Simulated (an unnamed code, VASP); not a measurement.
One calculation of YN, two programs

```
Y N
1.0
     0.00000    2.42848    2.42848
     2.42848    0.00000    2.42848
     2.42848    2.42848    0.00000
Y N
1 1
Direct
  0.00000 0.00000 0.00000
  0.50000 0.50000 0.50000
```

Alike in both runs: task single point; functional PBE; k mesh 10 × 10 × 10; occupations gaussian, width 0.01 eV; no spin polarisation.

```csv
,VASP,unnamed code
version,VASP 6.6.1,unnamed code
potentials or method,"VASP PAW PBE potentials, release 64 (Y_sv, N)","scalar-relativistic, plane waves, PAW"
plane-wave cutoff (eV),600,420
valence electrons in the cell,16,16
```

```tsv
	VASP	unnamed code	unnamed code less VASP
gap on the k mesh at the Fermi level (eV)	0.15	0.15	0.000
least direct gap on the mesh (eV)	0.53	0.53	0.000
```

Time and hardware:

|  | VASP | unnamed code |
| --- | --- | --- |
| wall time | not given | 0.42 s |
| run on | 1 core | 4 threads |
| processor | Intel Xeon 8259CL | Intel Xeon 6975P-C (Granite Rapids) |
| launch command | `mpirun -np 1 vasp_std > vasp.out` | `dft run input.yaml --threads 4 --pin off --max-ram 10240MiB --backend cpu --events-out ev --progress --plain --runs-dir out` |

Each run was timed once on a shared host, so it is rough. A run may also have computed things that aren't shown. The unnamed code was a development build. These times show the scale of the cost.
